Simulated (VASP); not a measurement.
A run of VASP 6.6.1 is set up as follows.

File INCAR:

```
ALGO = Normal
DIPOL = 0.5 0.5 0.500
EDIFF = 1E-6
EDIFFG = -0.01
ENCUT = 520
GGA = PE
IBRION = 2
IDIPOL = 3
ISIF = 2
ISMEAR = 0
LASPH = T
LCHARG = F
LDIPOL = T
LREAL = F
LUSENCCL = F
LWAVE = F
NELM = 100
NSW = 80
PREC = Accurate
SIGMA = 0.03
```

File KPOINTS:

```
k-points
0
Gamma
  8 8 1
```

POSCAR

```
Sr2Ti3O8
1.0
    3.9364773346      0.0000000000      0.0000000000
    0.0000000000      3.9364773346      0.0000000000
    0.0000000000      0.0000000000     21.8729546691
Ti O Sr
3 8 2
Direct
    0.5000000000      0.5000000000      0.3200299231
    0.5000000000      0.5000000000      0.5000000000
    0.5000000000      0.5000000000      0.6799700769
    0.0000000000      0.5000000000      0.3200299231
    0.5000000000      0.0000000000      0.3200299231
    0.5000000000      0.5000000000      0.4100149615
    0.0000000000      0.5000000000      0.5000000000
    0.5000000000      0.0000000000      0.5000000000
    0.5000000000      0.5000000000      0.5899850385
    0.0000000000      0.5000000000      0.6799700769
    0.5000000000      0.0000000000      0.6799700769
    0.0000000000      0.0000000000      0.4100149615
    0.0000000000      0.0000000000      0.5899850385
```

Potentials or basis: VASP PAW PBE potentials, release 64 (Ti_sv, O, Sr_sv).

The run is started by

```sh
$ cat potpaw_PBE.64/Ti_sv/POTCAR potpaw_PBE.64/O/POTCAR potpaw_PBE.64/Sr_sv/POTCAR > POTCAR
$ mpirun -np 1 vasp_std > vasp.out
```

Task: What does it give for the energy gained by relaxing?

Result: 24.1 meV/atom.

Task: What does it give for the band gap on the k mesh?

Result: 1.11 eV (least direct gap 1.83 eV).

Final structure:
```
Ti O Sr
1.0
     3.93648    0.00000    0.00000
     0.00000    3.93648    0.00000
     0.00000    0.00000   21.87295
Ti O Sr
3 8 2
Direct
  0.50000 0.50000 0.32474
  0.50000 0.50000 0.50000
  0.50000 0.50000 0.67526
  0.00000 0.50000 0.32060
  0.50000 0.00000 0.32060
  0.50000 0.50000 0.40952
  0.00000 0.50000 0.50000
  0.50000 0.00000 0.50000
  0.50000 0.50000 0.59048
  0.00000 0.50000 0.67940
  0.50000 0.00000 0.67940
  0.00000 0.00000 0.40426
  0.00000 0.00000 0.59574
```

Timing: the PBE relaxation behind this (13 atoms in its input) took 18 min of wall time on one NVIDIA H100 GPU, with one MPI rank of Intel Xeon Platinum 8481C (Sapphire Rapids). The host and GPU were shared with other jobs, which can slow a run.
